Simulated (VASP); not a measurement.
# Ag (Fm-3m) in VASP: single point with PBE

Aim: the single point of Ag with PBE.

Everything below comes from runs of VASP 6.6.1. Logs are shortened: lines on timing, memory, paths and dates and some standing lists are left out, and cuts for length are marked.

## Step 1: The cell of the first run

It takes space group Fm-3m (No. 225, cubic). Conventional cell: a = 4.148 Å, b = 4.148 Å, c = 4.148 Å, α = 90.00°, β = 90.00°, γ = 90.00°. Ag (site symmetry m-3m) has 12 Ag at 2.93 Å within 3.9 Å.

## Step 2: Single point, PBE

File POSCAR:

```
Ag
1.0
    0.0000000000      2.0738071224      2.0738071224
    2.0738071224      0.0000000000      2.0738071224
    2.0738071224      2.0738071224      0.0000000000
Ag
1
Direct
    0.0000000000      0.0000000000      0.0000000000
```

File INCAR.step1:

```
ALGO = Normal
EDIFF = 1E-6
ENCUT = 400
GGA = PE
GGA_COMPAT = False
ISIF = 2
ISMEAR = 0
LASPH = True
LCHARG = True
LMAXMIX = 4
LORBIT = 11
LREAL = False
LWAVE = False
NBANDS = 12
NEDOS = 2001
NELM = 120
PREC = Accurate
SIGMA = 0.1
```

File KPOINTS.step1:

```
k-points
0
Gamma
  24 24 24
```

File INCAR.step2:

```
ALGO = Normal
EDIFF = 1E-6
ENCUT = 400
GGA = PE
GGA_COMPAT = False
ICHARG = 11
ISIF = 2
ISMEAR = -5
LASPH = True
LCHARG = False
LMAXMIX = 4
LORBIT = 11
LREAL = False
LWAVE = False
NBANDS = 12
NEDOS = 2001
NELM = 120
PREC = Accurate
SIGMA = 0.1
```

File KPOINTS.step2:

```
k-points
0
Gamma
  36 36 36
```

Potentials or basis: VASP PAW PBE potentials, release 64 (Ag).

On the command line:

```console
> cat potpaw_PBE.64/Ag/POTCAR > POTCAR
> cp INCAR.step1 INCAR
> cp KPOINTS.step1 KPOINTS
> mpirun -np 1 vasp_std > vasp.out
> cp INCAR.step2 INCAR
> cp KPOINTS.step2 KPOINTS
> mpirun -np 1 vasp_std > vasp.out
```

OUTCAR:

```text
EDIFF = 1E-6
   ENCUT = 400
   GGA = PE
   ICHARG = 11
   ISIF = 2
   ISMEAR = -5
   LASPH = True
   LORBIT = 11
   LREAL = False
   NELM = 120
   PREC = Accurate

 ion  position               nearest neighbor table
   1  0.000  0.000  0.000-

  LATTYP: Found a face centered cubic cell.
 ALAT       =     4.1476142448

  Lattice vectors:

 A1 = (   0.0000000000,   2.0738071224,   2.0738071224)
 A2 = (   2.0738071224,   0.0000000000,   2.0738071224)
 A3 = (   2.0738071224,   2.0738071224,   0.0000000000)

Analysis of symmetry for initial positions (statically):
=====================================================================
 Subroutine PRICEL returns:
 Original cell was already a primitive cell.

 Routine SETGRP: Setting up the symmetry group for a
 face centered cubic supercell.

 Subroutine GETGRP returns: Found 48 space group operations
 (whereof 48 operations were pure point group operations)
 out of a pool of 48 trial point group operations.

The static configuration has the point symmetry O_h .

Analysis of symmetry for dynamics (positions and initial velocities):
=====================================================================
 Subroutine PRICEL returns:
 Original cell was already a primitive cell.

 Routine SETGRP: Setting up the symmetry group for a
 face centered cubic supercell.

 Subroutine GETGRP returns: Found 48 space group operations
 (whereof 48 operations were pure point group operations)
 out of a pool of 48 trial point group operations.

The dynamic configuration has the point symmetry O_h .

 Subroutine INISYM returns: Found 48 space group operations
 (whereof 48 operations are pure point group operations),
 and found     1 'primitive' translations

----------------------------------------------------------------------------------------

                                     Primitive cell

  volume of cell :      17.8375

  direct lattice vectors                    reciprocal lattice vectors
     0.000000000  2.073807122  2.073807122    -0.241102461  0.241102461  0.241102461
     2.073807122  0.000000000  2.073807122     0.241102461 -0.241102461  0.241102461
     2.073807122  2.073807122  0.000000000     0.241102461  0.241102461 -0.241102461

  length of vectors
     2.932806158  2.932806158  2.932806158     0.417601712  0.417601712  0.417601712

  position of ions in fractional coordinates (direct lattice)
     0.000000000  0.000000000  0.000000000

  ion indices of the primitive-cell ions
   primitive index   ion index
                 1           1

----------------------------------------------------------------------------------------

 KPOINTS: k-points

Automatic generation of k-mesh.
 Grid dimensions read from file:
 generate k-points for:   36   36   36

 Generating k-lattice:

  Cartesian coordinates                     Fractional coordinates (reciprocal lattice)
    -0.006697291  0.006697291  0.006697291     0.027777778  0.000000000  0.000000000
     0.006697291 -0.006697291  0.006697291     0.000000000  0.027777778  0.000000000
     0.006697291  0.006697291 -0.006697291     0.000000000  0.000000000  0.027777778

  Length of vectors
     0.011600048  0.011600048  0.011600048

  Shift w.r.t. Gamma in fractional coordinates (k-lattice)
     0.000000000  0.000000000  0.000000000

 TETIRR: Found   6145 inequivalent tetrahedra from   279936

 Subroutine IBZKPT returns following result:
 ===========================================

 Found   1240 irreducible k-points:

 Following reciprocal coordinates:
            Coordinates               Weight
  0.000000  0.000000  0.000000      1.000000
  0.027778  0.000000  0.000000      8.000000
  0.055556  0.000000  0.000000      8.000000
  0.083333  0.000000  0.000000      8.000000
  0.111111  0.000000  0.000000      8.000000
  0.138889  0.000000  0.000000      8.000000
[... 16 lines left out ...]
  0.111111  0.027778  0.000000     24.000000
  0.138889  0.027778  0.000000     24.000000
 [... further k-points ...]
   k-points           NKPTS =   1240   k-points in BZ     NKDIM =   1240   number of bands    NBANDS=     12
   number of dos      NEDOS =   2001   number of ions     NIONS =      1
   total plane-waves  NPLWV =   8000
   dimension x,y,z NGX =    20 NGY =   20 NGZ =   20
   dimension x,y,z NGXF=    40 NGYF=   40 NGZF=   40
   ions per type =               1
   NGX,Y,Z   is equivalent  to a cutoff of  11.34, 11.34, 11.34 a.u.
   NGXF,Y,Z  is equivalent  to a cutoff of  22.67, 22.67, 22.67 a.u.
 SYSTEM =  unknown system
   PREC   = accura    normal or accurate (medium, high low for compatibility)
   ISTART =      0    job   : 0-new  1-cont  2-samecut
   ICHARG =     11    charge: 1-file 2-atom 10-const
   ISPIN  =      1    spin polarized calculation?
   LNONCOLLINEAR =      F non collinear calculations
   LSORBIT =      F    spin-orbit coupling
   LASPH  =      T    aspherical Exc in radial PAW
   ENCUT  =  400.0 eV  29.40 Ry    5.42 a.u.   4.78  4.78  4.78*2*pi/ulx,y,z
   NELM   =    120;   NELMIN=  2; NELMDL=  0     # of ELM steps
   EDIFF  = 0.1E-05   stopping-criterion for ELM
   LREAL  =      F    real-space projection
   EDIFFG = 0.1E-04   stopping-criterion for IOM
   NSW    =      0    number of steps for IOM
   IBRION =     -1    ionic relax: 0-MD 1-quasi-New 2-CG
   NFREE  =      0    steps in history (QN), initial steepest desc. (CG)
   ISIF   =      2    stress and relaxation
   ISYM   =      2    0-nonsym 1-usesym 2-fastsym
   POTIM  = 0.5000    time-step for ionic-motion
   TEBEG  =    0.0;   TEEND  =   0.0 temperature during run
   PSTRESS=    0.0 pullay stress
   NELECT =      11.0000    total number of electrons
   NUPDOWN=      -1.0000    fix difference up-down
   EMIN   =  10.00;   EMAX   =-10.00  energy-range for DOS
   EFERMI =   0.00;   METHOD = LEGACY
   ISMEAR =    -5;   SIGMA  =   0.10  broadening in eV -4-tet -1-fermi 0-gaus
   EFERMI_NEDOS =   21; number of points for ismear=-14 and -15
   IALGO  =     38    algorithm
   IMIX   =      4    mixing-type and parameters
     AMIX     =   0.40;   BMIX     =  1.00
     AMIX_MAG =   1.60;   BMIX_MAG =  1.00
  volume/ion in A,a.u.               =      17.84       120.37
  Fermi-wavevector in a.u.,A,eV,Ry     =   1.393458  2.633255 26.418793  1.941727
  Thomas-Fermi vector in A             =   2.517103
   LORBIT       =     11    0 simple, 1 ext, 2 COOP (PROOUT), +10 PAW based schemes
   GGA     = PE    functional components
   LHFCALC =     F    Hartree Fock is set to
   AEXX    =    0.0000 exact exchange contribution
   IVDW    =     0    specifies the selected vdW correction
   LEPSILON=     F    determine dielectric tensor
   LRPA    =     F    only Hartree local field effects (RPA)
 non-spin polarized calculation
 Fermi weights with tetrahedron method with Bloechl corrections
  energy-cutoff  :      400.00
  volume of cell :       17.84
 maximum number of plane-waves:       334

 number of electron      10.9999990 magnetization

 Free energy of the ion-electron system (eV)
  ---------------------------------------------------
  ext. energy  EPLUGINS =         0.00000000
  ---------------------------------------------------
  free energy    TOTEN  =        -2.71775086 eV

  energy without entropy =       -2.71775086  energy(sigma->0) =       -2.71775086

 E-fermi :   7.8582     XC(G=0): -11.9421

 val. band max:        7.8531398196   @ k =  -0.3333   0.1944   0.0278
 cond. band min:       7.8562859342   @ k =  -0.3611   0.1667   0.0000
 fundamental gap:      0.0031461146
 Fermi energy:         7.8582456309

 k-point     1 :       0.0000    0.0000    0.0000
  band No.  band energies     occupation
      1       0.3765      2.00000
      2       3.1701      2.00000
      3       3.1701      2.00000
      4       3.1701      2.00000
      5       4.1239      2.00000
      6       4.1239      2.00000
      7      23.7390      0.00000
      8      27.0496      0.00000
      9      27.0496      0.00000
     10      27.0496      0.00000
     11      31.7500      0.00000
     12      32.6123      0.00000

 k-point     2 :       0.0278    0.0000    0.0000
  band No.  band energies     occupation
      1       0.3999      2.00000
      2       3.1648      2.00000
      3       3.1765      2.00000
      4       3.1765      2.00000
      5       4.1213      2.00000
      6       4.1213      2.00000
      7      23.7436      0.00000
      8      26.8078      0.00000
      9      27.0562      0.00000
     10      27.0562      0.00000
     11      31.8588      0.00000
     12      32.5940      0.00000

 k-point     3 :       0.0556    0.0000    0.0000
  band No.  band energies     occupation
      1       0.4698      2.00000
      2       3.1497      2.00000
      3       3.1952      2.00000
      4       3.1952      2.00000
      5       4.1144      2.00000
      6       4.1144      2.00000
      7      23.7439      0.00000
      8      26.2084      0.00000
      9      27.0747      0.00000
     10      27.0747      0.00000
     11      31.7601      0.00000
     12      32.5256      0.00000

 k-point     4 :       0.0833    0.0000    0.0000
  band No.  band energies     occupation
      1       0.5841      2.00000
      2       3.1273      2.00000
      3       3.2243      2.00000
      4       3.2243      2.00000
      5       4.1048      2.00000
      6       4.1048      2.00000
      7      23.6810      0.00000
      8      25.4823      0.00000
      9      27.1010      0.00000
     10      27.1010      0.00000
     11      31.3769      0.00000
     12      32.3998      0.00000

 k-point     5 :       0.1111    0.0000    0.0000
  band No.  band energies     occupation
      1       0.7396      2.00000
      2       3.1026      2.00000
      3       3.2604      2.00000
      4       3.2604      2.00000
      5       4.0960      2.00000
      6       4.0960      2.00000
      7      23.3842      0.00000
      8      24.8941      0.00000
      9      27.1285      0.00000
     10      27.1285      0.00000
     11      30.9399      0.00000
     12      32.2006      0.00000
[... 228 lines left out ...]
      1       0.4622      2.00000
      2       3.1435      2.00000
      3       3.1964      2.00000
      4       3.1980      2.00000
      5       4.0981      2.00000
      6       4.1318      2.00000
      7      23.7527      0.00000
      8      26.4181      0.00000
      9      26.8807      0.00000
     10      27.0600      0.00000
     11      31.9431      0.00000
     12      32.4986      0.00000

 k-point    22 :       0.0833    0.0278    0.0000
  band No.  band energies     occupation
      1       0.5618      2.00000
      2       3.1221      2.00000
      3       3.2217      2.00000
      4       3.2257      2.00000
      5       4.0810      2.00000
      6       4.1313      2.00000
      7      23.7254      0.00000
      8      25.7043      0.00000
      9      26.8089      0.00000
     10      27.1906      0.00000
     11      31.5383      0.00000
     12      32.4137      0.00000

 k-point    23 :       0.1111    0.0278    0.0000
  band No.  band energies     occupation
      1       0.7037      2.00000
      2       3.0964      2.00000
      3       3.2557      2.00000
      4       3.2610      2.00000
      5       4.0636      2.00000
      6       4.1302      2.00000
      7      23.5408      0.00000
      8      25.0278      0.00000
      9      26.7419      0.00000
     10      27.3320      0.00000
     11      31.0409      0.00000
     12      32.2380      0.00000

 k-point    24 :       0.1389    0.0278    0.0000
  band No.  band energies     occupation
      1       0.8829      2.00000
      2       3.0728      2.00000
      3       3.2948      2.00000
      4       3.2996      2.00000
      5       4.0506      2.00000
      6       4.1328      2.00000
      7      22.9811      0.00000
      8      24.6542      0.00000
      9      26.6729      0.00000
     10      27.4795      0.00000
     11      30.5501      0.00000
     12      32.0544      0.00000

 [... further k-points ...]

------------------------ aborting loop because EDIFF is reached ----------------------------------------

  FORCE on cell =-STRESS in cart. coord.  units (eV):
  Direction    XX          YY          ZZ          XY          YZ          ZX
  --------------------------------------------------------------------------------------
  -------------------------------------------------------------------------------------
  Total       -0.0463391     -0.0463391     -0.0463391      0.0000000      0.0000000      0.0000000
  in kB       -4.1622027     -4.1622027     -4.1622027      0.0000000      0.0000000      0.0000000
  external PRESSURE =      -4.1622027 kB  Pullay stress =       0.0000000 kB

 VOLUME and BASIS-vectors are now :
 -----------------------------------------------------------------------------
  energy-cutoff  :      400.00
  volume of cell :       17.84
      direct lattice vectors                 reciprocal lattice vectors
     0.000000000  2.073807122  2.073807122    -0.241102461  0.241102461  0.241102461
     2.073807122  0.000000000  2.073807122     0.241102461 -0.241102461  0.241102461
     2.073807122  2.073807122  0.000000000     0.241102461  0.241102461 -0.241102461

 POSITION                                       TOTAL-FORCE (eV/Angst)
 -----------------------------------------------------------------------------------
      0.00000      0.00000      0.00000        -0.000000     -0.000000      0.000000
 -----------------------------------------------------------------------------------
    total drift:                                0.000000     -0.000000     -0.000000

  FREE ENERGIE OF THE ION-ELECTRON SYSTEM (eV)
  ---------------------------------------------------
  free  energy   TOTEN  =        -2.7177508592 eV

  energy  without entropy=       -2.7177508592  energy(sigma->0) =       -2.71775086

 total charge

# of ion       s       p       d       tot
------------------------------------------
    1        0.408   0.272   9.157   9.836
```

Wall time 1.8 min (1 thread of Intel Xeon 8481C, shared host); peak memory 0.28 GiB.

What came out:

| Item | Value |
| --- | --- |
| Valence electrons inside the program's atomic spheres | Ag 9.84 |

Levels at points of the mesh, in eV from the Fermi level:
| k point | band 4 | band 5 | band 6 | band 7 | band 8 | band 9 |
| --- | --- | --- | --- | --- | --- | --- |
| (0.00, 0.00, 0.00) | -4.69 | -3.73 | -3.73 | 15.88 | 19.19 | 19.19 |
| (0.50, 0.00, 0.00) | -3.00 | -3.00 | -0.32 | 3.32 | 15.11 | 17.37 |
| (0.50, 0.50, 0.00) | -2.81 | -2.81 | 1.61 | 6.36 | 10.40 | 10.40 |
